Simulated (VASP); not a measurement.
# Si6H24C5O5: single point with PBE+D3(BJ)

System: Si6H24C5O5.

```
CELL_PARAMETERS angstrom
9.44287 0.00000 0.00000
0.00000 9.44287 0.00000
0.00000 0.00000 9.44287
ATOMIC_POSITIONS crystal
O 0.52536 0.60863 0.03705
O 0.03551 0.34862 0.01367
O 0.89801 0.13039 0.41441
O 0.56327 0.96480 0.53819
O 0.77295 0.30229 0.73731
C 0.54805 0.67944 0.13074
C 0.07212 0.40243 0.11246
C 0.92272 0.07469 0.52157
C 0.48212 0.05081 0.50387
C 0.73226 0.19600 0.78499
Si 0.56987 0.19453 0.15534
Si 0.95410 0.77833 0.95239
Si 0.76519 0.56901 0.45212
Si 0.18342 0.77182 0.34460
Si 0.27046 0.39081 0.60250
Si 0.29729 0.99141 0.85404
H 0.55906 0.20549 0.30686
H 0.73231 0.22707 0.12127
H 0.52347 0.05512 0.10231
H 0.49235 0.31842 0.08608
H 0.96496 0.86812 0.08626
H 0.90102 0.62840 0.99871
H 0.84836 0.84948 0.85241
H 0.11283 0.75223 0.87813
H 0.85820 0.57514 0.57614
H 0.62706 0.48912 0.45971
H 0.71298 0.71730 0.43444
H 0.83166 0.51584 0.32118
H 0.19405 0.68211 0.21821
H 0.27504 0.70797 0.45687
H 0.22474 0.91722 0.31791
H 0.03650 0.77512 0.40623
H 0.26185 0.43054 0.44739
H 0.28119 0.52750 0.68283
H 0.14008 0.31063 0.65215
H 0.40062 0.30229 0.61942
H 0.31963 0.96237 0.01926
H 0.31982 0.85909 0.76337
H 0.15424 0.04134 0.82976
H 0.39827 0.10524 0.81142
```

* Program: VASP 6.6.1
* Task: single point
* Functional: PBE
* Dispersion: D3(BJ)
* Potentials or basis: VASP PAW PBE potentials, release 64 (O, C, Si, H)
* Cutoff: 520 eV
* k mesh: 1 × 1 × 1
* Occupations: fermi-dirac, width 0.02 eV
* Spin: no spin polarisation
* Dipole correction: no
* Further INCAR settings: LREAL = Auto; ALGO = Normal; EDIFF = 1e-06; NBANDS = 75

The pressure is -0.9 GPa. The largest force is 3.304 eV/Å, the band gap on the k mesh is 5.11 eV and the dispersion energy per atom is -0.040 eV.

Forces in eV/Å, atoms in the order of the input:
```
O   -0.304 -0.936 -1.274
O   -0.996 -1.535 -2.751
O    0.436 -0.977  1.876
O   -1.220  1.391 -0.564
O   -0.760 -1.958  0.915
C    0.281  0.975  1.240
C    1.033  1.451  2.754
C   -0.392  0.933 -1.923
C    1.187 -1.533  0.607
C    0.735  1.966 -0.836
Si   1.595  1.269 -1.309
Si   0.923 -0.786 -0.240
Si  -1.154  0.514 -0.465
Si  -0.333 -0.573  0.926
Si  -0.150  0.141 -0.279
Si   0.834 -0.794  1.044
H   -0.213  0.023  0.926
H   -1.268 -0.476  0.177
H    0.003 -0.134 -0.045
H    0.040 -0.592  0.218
H    0.102 -0.251 -0.480
H    0.226  0.985 -0.358
H    0.493 -0.329  0.276
H   -1.850  0.395  0.826
H    0.234 -0.403  0.361
H    0.348 -0.160  0.422
H    0.205  0.061 -0.182
H    0.390 -0.008 -0.146
H   -0.073 -0.124 -0.388
H    0.063  0.138 -0.079
H    0.283  0.717 -0.236
H    0.083 -0.073 -0.241
H   -0.143 -0.205  0.322
H    0.026 -0.191  0.043
H    0.371  0.186 -0.203
H   -0.124  0.106  0.149
H   -0.241  0.088 -1.459
H    0.037  0.476  0.434
H   -0.747  0.273 -0.075
H    0.040 -0.053  0.020
```

Stress tensor (GPa, compression positive):
```
-1.36  0.26  0.36
 0.26 -0.96  0.86
 0.36  0.86 -0.41
```

Levels at points of the mesh, in eV from the valence-band top:
```csv
k point,band 46,band 47,band 48,band 49,band 50,band 51,band 52,band 53
"(0.00, 0.00, 0.00)",-0.18,-0.13,-0.05,0.00,5.11,5.32,5.36,5.48
```

Run time: 2.8 min on 1 thread of Intel Xeon 8481C, on a shared host, peak memory 0.66 GiB.

Caveat: the k points lie up to 0.67 Å⁻¹ apart.
